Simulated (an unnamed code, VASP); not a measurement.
**BaGa2N2 in VASP and in the unnamed code**

```
CELL_PARAMETERS angstrom
2.27279 3.93659 0.00000
-2.27279 3.93659 0.00000
0.00000 0.00000 4.91748
ATOMIC_POSITIONS crystal
N 0.33330 0.33340 0.12320
N 0.66670 0.66660 0.87680
Ba 0.00000 0.00000 0.00000
Ga 0.33330 0.33340 0.46800
Ga 0.66670 0.66660 0.53200
```

Alike in both runs: task single point; functional PBE; k mesh 5 × 5 × 4; no spin polarisation.

|  | VASP | unnamed code |
| --- | --- | --- |
| version | VASP 6.6.1 | unnamed code |
| potentials or method | VASP PAW PBE potentials, release 64 (N, Ba_sv, Ga_d) | PAW plane waves |
| plane-wave cutoff (eV) | 520 | 420 |
| occupations | fermi-dirac, width 0.1 eV | fermi-dirac |
| valence electrons in the cell | 46 | 46 |

|  | VASP | unnamed code | unnamed code less VASP |
| --- | --- | --- | --- |
| gap on the k mesh at the Fermi level (eV) | none | none | - |
| pressure (GPa) | 16.0 | 15.1 | -0.90 |
| traceless stress, the component that is largest in VASP (GPa) | 13.13 | 14.19 | +1.061 |
| rms of the force components (eV/Å) | 1.368 | 1.441 | +0.0731 |

Atom by atom the forces differ by 0.075 eV/Å (rms over components). A gap of «none» marks a metal or a gap that the smearing closes. The unnamed code's warnings: structure snapped to symmetry.

Neither program's run includes spin-orbit coupling.
